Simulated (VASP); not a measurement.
# SiNi2 (Amm2) in VASP: a series of runs

SiNi2 is run at these levels: PBEsol; tasks: single point.

Program: VASP 6.6.1. These are calculated values, not measurements. Logs are shortened: lines on timing, memory, paths and dates and some standing lists are left out, and cuts for length are marked.

## 1. The cell of the first run

The structure is orthorhombic, space group Amm2 (No. 38). The conventional cell has a = 4.917 Å, b = 3.868 Å, c = 6.700 Å, α = 90.00°, β = 90.00°, γ = 90.00°. Within 3.0 Å of Si (site symmetry mm2) lie 11 Ni at 2.23 to 2.55 Å. Si (site symmetry mm2) has 11 Ni at 2.14 to 2.55 Å within 2.8 Å. Ni (site symmetry m) has 8 Ni at 2.38 to 2.64 Å and 6 Si at 2.55 Å within 3.1 Å. Ni (site symmetry mm2) has 5 Si at 2.14 to 2.47 Å and 6 Ni at 2.38 to 2.64 Å within 2.8 Å. Ni (site symmetry mm2) has 5 Si at 2.23 to 2.46 Å and 6 Ni at 2.55 Å within 3.0 Å.

## 2. Single point, PBEsol (atom 5 (Ni) moved -0.200 Å towards its neighbour atom 2 (Si) at 2.233 Å)

INCAR

```
PREC = Accurate
ENCUT = 520
EDIFF = 1E-7
ISMEAR = 0
SIGMA = 0.15
LREAL = F
LASPH = T
NELM = 100
ALGO = Fast
ISIF = 2
LWAVE = F
LCHARG = T
GGA = PS
LELF = T
LVHAR = T
NBANDS = 33
```

KPOINTS

```
regular mesh
0
Gamma
  12 12 10
```

POSCAR

```
SiNi2
1.0
    3.8684636537      0.0000000000      0.0000000000
   -1.9342318269      3.3501877977      0.0000000000
    0.0000000000      0.0000000000      4.9169852589
Si Ni
2 4
Direct
    0.3333333333      0.6666666667      0.7500000000
    0.6666666667      0.3333333333      0.2500000000
    0.0000000000      0.0000000000      0.0000000000
    0.0000000000      0.0000000000      0.5000000000
    0.3930314793      0.6965157396      0.2500000000
    0.6666666667      0.3333333333      0.7500000000
```

Potentials or basis: VASP PAW PBE potentials, release 64 (Si, Ni).

The run is started by

```
> cat potpaw_PBE.64/Si/POTCAR potpaw_PBE.64/Ni/POTCAR > POTCAR
> mpirun -np 1 vasp_std > vasp.out
```

OUTCAR:

```text
PREC = Accurate
   ENCUT = 520
   EDIFF = 1E-7
   ISMEAR = 0
   LREAL = F
   LASPH = T
   NELM = 100
   ISIF = 2
   GGA = PS

 ion  position               nearest neighbor table
   1  0.333  0.667  0.750-   6 2.23   6 2.23   6 2.23   5 2.47   5 2.47   3 2.55   4 2.55   4 2.55
                             3 2.55   4 2.55   3 2.55
   2  0.667  0.333  0.250-   5 2.14   5 2.14   5 2.43   6 2.46   6 2.46   3 2.55   4 2.55   3 2.55
                             4 2.55   3 2.55   4 2.55
   3  0.000  0.000  0.000-   5 2.38   4 2.46   4 2.46   6 2.55   2 2.55   1 2.55   2 2.55   1 2.55
                             6 2.55   6 2.55   1 2.55   2 2.55   5 2.64   5 2.64
   4  0.000  0.000  0.500-   5 2.38   3 2.46   3 2.46   6 2.55   2 2.55   1 2.55   2 2.55   1 2.55
                             6 2.55   6 2.55   1 2.55   2 2.55   5 2.64   5 2.64
   5  0.393  0.697  0.250-   2 2.14   2 2.14   3 2.38   4 2.38   2 2.43   1 2.47   1 2.47   4 2.64
                             3 2.64   3 2.64   4 2.64
   6  0.667  0.333  0.750-   1 2.23   1 2.23   1 2.23   2 2.46   2 2.46   3 2.55   4 2.55   3 2.55
                             4 2.55   3 2.55   4 2.55

  LATTYP: Found a hexagonal cell.
 ALAT       =     3.8684636537
 C/A-ratio  =     1.2710434165

  Lattice vectors:

 A1 = (   3.8684636537,   0.0000000000,   0.0000000000)
 A2 = (  -1.9342318269,   3.3501877977,   0.0000000000)
 A3 = (   0.0000000000,   0.0000000000,   4.9169852589)

Analysis of symmetry for initial positions (statically):
=====================================================================
 Subroutine PRICEL returns:
 Original cell was already a primitive cell.

 Routine SETGRP: Setting up the symmetry group for a
 hexagonal supercell.

 Subroutine GETGRP returns: Found  4 space group operations
 (whereof  2 operations were pure point group operations)
 out of a pool of 24 trial point group operations.

The static configuration has the point symmetry C_1h.
 The point group associated with its full space group is C_2v.

Analysis of symmetry for dynamics (positions and initial velocities):
=====================================================================
 Subroutine PRICEL returns:
 Original cell was already a primitive cell.

 Routine SETGRP: Setting up the symmetry group for a
 hexagonal supercell.

 Subroutine GETGRP returns: Found  4 space group operations
 (whereof  2 operations were pure point group operations)
 out of a pool of 24 trial point group operations.

The dynamic configuration has the point symmetry C_1h.
 The point group associated with its full space group is C_2v.

 Subroutine INISYM returns: Found  4 space group operations
 (whereof  2 operations are pure point group operations),
 and found     1 'primitive' translations

[... 110 lines left out ...]
   POTIM  = 0.5000    time-step for ionic-motion
   TEBEG  =    0.0;   TEEND  =   0.0 temperature during run
   PSTRESS=    0.0 pullay stress
   NELECT =      48.0000    total number of electrons
   NUPDOWN=      -1.0000    fix difference up-down
   EMIN   =  10.00;   EMAX   =-10.00  energy-range for DOS
   EFERMI =   0.00;   METHOD = LEGACY
   ISMEAR =     0;   SIGMA  =   0.15  broadening in eV -4-tet -1-fermi 0-gaus
   EFERMI_NEDOS =   21; number of points for ismear=-14 and -15
   IALGO  =     68    algorithm
   IMIX   =      4    mixing-type and parameters
     AMIX     =   0.40;   BMIX     =  1.00
     AMIX_MAG =   1.60;   BMIX_MAG =  1.00
  volume/ion in A,a.u.               =      10.62        71.67
  Fermi-wavevector in a.u.,A,eV,Ry     =   1.489543  2.814828 30.187769  2.218738
  Thomas-Fermi vector in A             =   2.602438
   LORBIT       =      0    0 simple, 1 ext, 2 COOP (PROOUT), +10 PAW based schemes
   GGA     = PS    functional components
   LHFCALC =     F    Hartree Fock is set to
   AEXX    =    0.0000 exact exchange contribution
   IVDW    =     0    specifies the selected vdW correction
   LEPSILON=     F    determine dielectric tensor
   LRPA    =     F    only Hartree local field effects (RPA)
 non-spin polarized calculation
 RMM-DIIS sequential band-by-band and
 Gauss-broadening in eV      SIGMA  =   0.15
  energy-cutoff  :      520.00
  volume of cell :       63.72
 maximum number of plane-waves:      1737
 NGX is ok and might be reduce to    30

 number of electron      47.9999982 magnetization

 Free energy of the ion-electron system (eV)
  ---------------------------------------------------
  ext. energy  EPLUGINS =         0.00000000
  ---------------------------------------------------
  free energy    TOTEN  =       -39.30381602 eV

  energy without entropy =      -39.26558690  energy(sigma->0) =      -39.28470146

 E-fermi :  11.4100     XC(G=0): -13.2119

 val. band max:       11.4055179760   @ k =   0.2500   0.0833   0.5000
 cond. band min:      11.4105878413   @ k =  -0.4167   0.2500   0.2000
 fundamental gap:      0.0050698653
 Fermi energy:        11.4100326537

 k-point     1 :       0.0000    0.0000    0.0000
  band No.  band energies     occupation
      1      -1.3965      2.00000
      2       3.1057      2.00000
      3       4.8101      2.00000
      4       6.1687      2.00000
      5       6.1908      2.00000
      6       7.3113      2.00000
[... 853 lines left out ...]
     32      18.6890      0.00000
     33      19.2599      0.00000

 [... further k-points ...]

------------------------ aborting loop because EDIFF is reached ----------------------------------------

  FORCE on cell =-STRESS in cart. coord.  units (eV):
  Direction    XX          YY          ZZ          XY          YZ          ZX
  --------------------------------------------------------------------------------------
  -------------------------------------------------------------------------------------
  Total        1.1147691      1.4362882      0.2101252     -0.2784437      0.0000000     -0.0000000
  in kB       28.0277948     36.1115047      5.2830179     -7.0006981      0.0000000     -0.0000000
  external PRESSURE =      23.1407724 kB  Pullay stress =       0.0000000 kB

 VOLUME and BASIS-vectors are now :
 -----------------------------------------------------------------------------
  energy-cutoff  :      520.00
  volume of cell :       63.72
      direct lattice vectors                 reciprocal lattice vectors
     3.868463654  0.000000000  0.000000000     0.258500555  0.149245365  0.000000000
    -1.934231827  3.350187798  0.000000000     0.000000000  0.298490730  0.000000000
     0.000000000  0.000000000  4.916985259     0.000000000  0.000000000  0.203376652

 POSITION                                       TOTAL-FORCE (eV/Angst)
 -----------------------------------------------------------------------------------
     -0.00000      2.23346      3.68774        -0.048498     -0.028000      0.000000
      1.93423      1.11673      1.22925         1.300838      0.751039      0.000000
      0.00000      0.00000      0.00000         0.572892      0.330759     -0.134129
      0.00000      0.00000      2.45849         0.572892      0.330759      0.134129
      0.17321      2.33346      1.22925        -2.334383     -1.347757      0.000000
      1.93423      1.11673      3.68774        -0.063741     -0.036801      0.000000
 -----------------------------------------------------------------------------------
    total drift:                               -0.000120     -0.000075      0.000000

  FREE ENERGIE OF THE ION-ELECTRON SYSTEM (eV)
  ---------------------------------------------------
  free  energy   TOTEN  =       -39.3038160191 eV

  energy  without entropy=      -39.2655869036  energy(sigma->0) =      -39.28470146
```

Run time: 8.6 min. Hardware: 1 thread of Intel Xeon Platinum 8488C (Sapphire Rapids), shared host; peak memory 0.5 GiB.

What came out:

| Property | Result |
| --- | --- |
| Free energy | -39.3038 eV |
| Pressure | 2.3 GPa |
| Largest force | 2.696 eV/Å |
| Band gap on the k mesh | zero (bands 24 and 25 overlap by 3.13 eV) |

Forces on the atoms (eV/Å):
```
Si  -0.048 -0.028  0.000
Si   1.301  0.751  0.000
Ni   0.573  0.331 -0.134
Ni   0.573  0.331  0.134
Ni  -2.334 -1.348  0.000
Ni  -0.064 -0.037  0.000
```

Levels at points of the mesh, in eV from the Fermi level:
```csv
k point,band 21,band 22,band 23,band 24,band 25,band 26,band 27,band 28
"(0.00, 0.00, 0.00)",-0.74,-0.58,0.13,2.26,2.60,2.89,2.99,3.04
"(0.50, 0.00, 0.00)",-1.38,-1.31,-1.26,-0.81,-0.50,1.44,2.08,2.91
"(0.00, 0.50, 0.00)",-1.36,-1.22,-0.93,-0.69,-0.57,1.11,1.77,2.97
"(0.00, 0.00, 0.50)",-1.24,-1.23,2.14,2.25,2.96,3.27,3.37,3.69
"(0.50, 0.00, 0.50)",-1.40,-1.32,-0.86,-0.85,0.92,0.95,2.90,2.95
"(0.00, 0.50, 0.50)",-1.30,-1.24,-1.00,-0.95,0.93,0.97,2.89,3.01
```

Caveat: the cell differs from its parent crystal (atom 5 (Ni) moved -0.200 Å towards its neighbour atom 2 (Si) at 2.233 Å); the PAW data sets were made with another functional, which shifts forces and pressure a little.

## 3. Single point, PBEsol (atom 5 (Ni) moved +0.160 Å towards its neighbour atom 2 (Si) at 2.233 Å)

INCAR

```
  PREC = Accurate
  ENCUT = 520
  EDIFF = 1E-7
  ISMEAR = 0
  SIGMA = 0.15
  LREAL = F
  LASPH = T
  NELM = 80
  ALGO = Fast
  ISIF = 2
  LWAVE = F
  LCHARG = T
  GGA = PS
  LELF = T
  LVHAR = T
  NBANDS = 33
```

KPOINTS

```
Automatic mesh
0
Gamma
  12 12 10
```

POSCAR, as its differences from that of step 2:

```diff
@@ -12,3 +12,3 @@
     0.0000000000      0.0000000000      0.5000000000
-    0.3930314793      0.6965157396      0.2500000000
+    0.2855748166      0.6427874083      0.2500000000
     0.6666666667      0.3333333333      0.7500000000
```

Potentials or basis: VASP PAW PBE potentials, release 64 (Si, Ni).

The run is started by

```
> cat potpaw_PBE.64/Si/POTCAR potpaw_PBE.64/Ni/POTCAR > POTCAR
> mpirun -np 1 vasp_std > vasp.out
```

OUTCAR:

```text
PREC = Accurate
   ENCUT = 520
   EDIFF = 1E-7
   ISMEAR = 0
   LREAL = F
   LASPH = T
   NELM = 80
   ISIF = 2
   GGA = PS

 ion  position               nearest neighbor table
   1  0.333  0.667  0.750-   6 2.23   6 2.23   6 2.23   5 2.46   5 2.46   3 2.55   4 2.55   4 2.55
                             3 2.55   4 2.55   3 2.55
   2  0.667  0.333  0.250-   5 2.07   5 2.32   5 2.32   6 2.46   6 2.46   3 2.55   4 2.55   3 2.55
                             4 2.55   3 2.55   4 2.55
   3  0.000  0.000  0.000-   4 2.46   4 2.46   5 2.48   5 2.48   2 2.55   6 2.55   1 2.55   6 2.55
                             2 2.55   1 2.55   2 2.55   6 2.55   1 2.55   5 2.69
   4  0.000  0.000  0.500-   3 2.46   3 2.46   5 2.48   5 2.48   2 2.55   6 2.55   1 2.55   6 2.55
                             2 2.55   1 2.55   2 2.55   6 2.55   1 2.55   5 2.69
[... 1081 lines left out ...]
  in kB       34.8902914     12.3877720      1.2018570     19.4877535      0.0000000      0.0000000
  external PRESSURE =      16.1599735 kB  Pullay stress =       0.0000000 kB

 VOLUME and BASIS-vectors are now :
 -----------------------------------------------------------------------------
  energy-cutoff  :      520.00
  volume of cell :       63.72
      direct lattice vectors                 reciprocal lattice vectors
     3.868463654  0.000000000  0.000000000     0.258500555  0.149245365  0.000000000
    -1.934231827  3.350187798  0.000000000     0.000000000  0.298490730  0.000000000
     0.000000000  0.000000000  4.916985259     0.000000000  0.000000000  0.203376652

 POSITION                                       TOTAL-FORCE (eV/Angst)
 -----------------------------------------------------------------------------------
     -0.00000      2.23346      3.68774         0.038004      0.021942      0.000000
      1.93423      1.11673      1.22925        -1.746437     -1.008306      0.000000
      0.00000      0.00000      0.00000        -0.231078     -0.133413     -0.057816
      0.00000      0.00000      2.45849        -0.231078     -0.133413      0.057816
     -0.13856      2.15346      1.22925         2.103382      1.214388      0.000000
      1.93423      1.11673      3.68774         0.067207      0.038802      0.000000
 -----------------------------------------------------------------------------------
    total drift:                                0.000144      0.000082      0.000000

  FREE ENERGIE OF THE ION-ELECTRON SYSTEM (eV)
  ---------------------------------------------------
  free  energy   TOTEN  =       -39.3853668564 eV

  energy  without entropy=      -39.3461832691  energy(sigma->0) =      -39.36577506
```

Run time: 9.3 min. Hardware: 1 thread of Intel Xeon Platinum 8488C (Sapphire Rapids), shared host; peak memory 0.5 GiB.

Results:

| Item | Value |
| --- | --- |
| Free energy | -39.3854 eV |
| Pressure | 1.6 GPa |
| Largest force | 2.429 eV/Å |
| Band gap on the k mesh | zero (bands 24 and 25 overlap by 3.29 eV) |

Forces in eV/Å, atoms in the order of the input:
```
Si   0.038  0.022  0.000
Si  -1.746 -1.008  0.000
Ni  -0.231 -0.133 -0.058
Ni  -0.231 -0.133  0.058
Ni   2.103  1.214  0.000
Ni   0.067  0.039  0.000
```

Levels at points of the mesh, in eV from the Fermi level:
```
           k point  band 20  band 21  band 22  band 23  band 24  band 25  band 26  band 27  band 28  band 29
(0.00, 0.00, 0.00)    -1.26    -0.74    -0.58     0.13     2.56     2.57     2.70     3.00     3.03     3.36
(0.50, 0.00, 0.00)    -1.48    -1.36    -1.26    -0.82    -0.65    -0.63     1.04     1.70     3.08     3.75
(0.00, 0.50, 0.00)    -1.48    -1.38    -1.24    -1.16    -0.76    -0.53     1.31     1.95     2.92     3.81
(0.00, 0.00, 0.50)    -1.35    -1.24    -1.23     2.17     2.25     3.10     3.29     3.35     3.56     4.15
(0.50, 0.00, 0.50)    -1.71    -1.30    -1.24    -1.00    -0.99     0.93     1.02     2.95     2.96     5.63
(0.00, 0.50, 0.50)    -1.62    -1.34    -1.31    -0.91    -0.89     0.90     0.98     2.90     2.99     5.79
```

Caveat: the cell differs from its parent crystal (atom 5 (Ni) moved +0.160 Å towards its neighbour atom 2 (Si) at 2.233 Å); the PAW data sets were made with another functional, which shifts forces and pressure a little.
